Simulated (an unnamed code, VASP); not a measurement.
## One calculation of WCl6, two programs

The input INCAR:

```
PREC = Accurate
ENCUT = 450
EDIFF = 1E-7
ISMEAR = 0
SIGMA = 0.05
LREAL = F
LASPH = T
NELM = 120
ALGO = Normal
ISIF = 2
LWAVE = F
LCHARG = F
GGA = PE
IVDW = 12
IBRION = 2
NSW = 80
EDIFFG = -0.01
GGA_COMPAT = F
NELMIN = 4
NELMDL = -8
```

The input KPOINTS:

```
Automatic mesh
0
Gamma
  1 1 1
```

POSCAR

```
WCl6
1.0
   14.0000000000      0.0000000000      0.0000000000
    0.0000000000     14.0000000000      0.0000000000
    0.0000000000      0.0000000000     14.0000000000
W Cl
1 6
Direct
    0.5000000000      0.5000000000      0.5000000000
    0.6628571400      0.5000000000      0.5000000000
    0.3371428600      0.5000000000      0.5000000000
    0.5000000000      0.6628571400      0.5000000000
    0.5000000000      0.3371428600      0.5000000000
    0.5000000000      0.5000000000      0.6628571400
    0.5000000000      0.5000000000      0.3371428600
```

Input for the unnamed code:

```yaml
crystal:
  lattice:
    - [14.0, 0.0, 0.0]
    - [0.0, 14.0, 0.0]
    - [0.0, 0.0, 14.0]
  atoms:
    - { symbol: W, position: [0.5, 0.5, 0.5] }
    - { symbol: Cl, position: [0.66285714, 0.5, 0.5] }
    - { symbol: Cl, position: [0.33714286, 0.5, 0.5] }
    - { symbol: Cl, position: [0.5, 0.66285714, 0.5] }
    - { symbol: Cl, position: [0.5, 0.33714286, 0.5] }
    - { symbol: Cl, position: [0.5, 0.5, 0.66285714] }
    - { symbol: Cl, position: [0.5, 0.5, 0.33714286] }
scf:
  occupations: { method: gaussian, width: 0.05 }
output:
  forces: true
  stress: false
  eigenvalues: true
  write_density: true
  write_potential: true
  elf: true
  volumetric_format: npy
hamiltonian:
  xc: pbe
  dispersion: d3bj
relax:
  f_tol: 0.01
kpoints:
  mp_grid: { grid: [1, 1, 1] }
```

Alike in both runs: task relaxation of the atoms; functional PBE; dispersion D3(BJ); k mesh 1 × 1 × 1; occupations gaussian, width 0.05 eV; no spin polarisation.

```csv
,VASP,unnamed code
version,VASP 6.6.1,unnamed code
potentials or method,"VASP PAW PBE potentials, release 64 (W_sv, Cl)","scalar-relativistic, plane waves, PAW"
plane-wave cutoff (eV),450,420
valence electrons in the cell,56,56
```

The unnamed code gave:

| Item | Value |
| --- | --- |
| gap on the k mesh at the Fermi level, each at its own relaxed structure (eV) | 2.13 |

Problem. Estimate VASP's values.

Solution. gap on the k mesh at the Fermi level, each at its own relaxed structure (eV): 2.14.

The unnamed code's warnings: xc potential rough in thin density.

Spin-orbit coupling is off throughout.

Time and hardware:

|  | unnamed code | VASP |
| --- | --- | --- |
| wall time | 10 s | not given |
| run on | 8 threads | 1 core |
| processor | Intel Xeon 6975P-C (Granite Rapids) | AMD EPYC 7R13 |
| launch command | `dft run input.yaml --threads 8 --pin off --max-ram 24576MiB --backend cpu --events-out ev --progress --plain --runs-dir out` | `mpirun -np 1 vasp_gam > vasp.out` |

Each time is that of a single run on a shared host, so it is rough. The unnamed code's time covers its whole relaxation, of 4 steps. The unnamed code was a development build. These times show the scale of the cost.
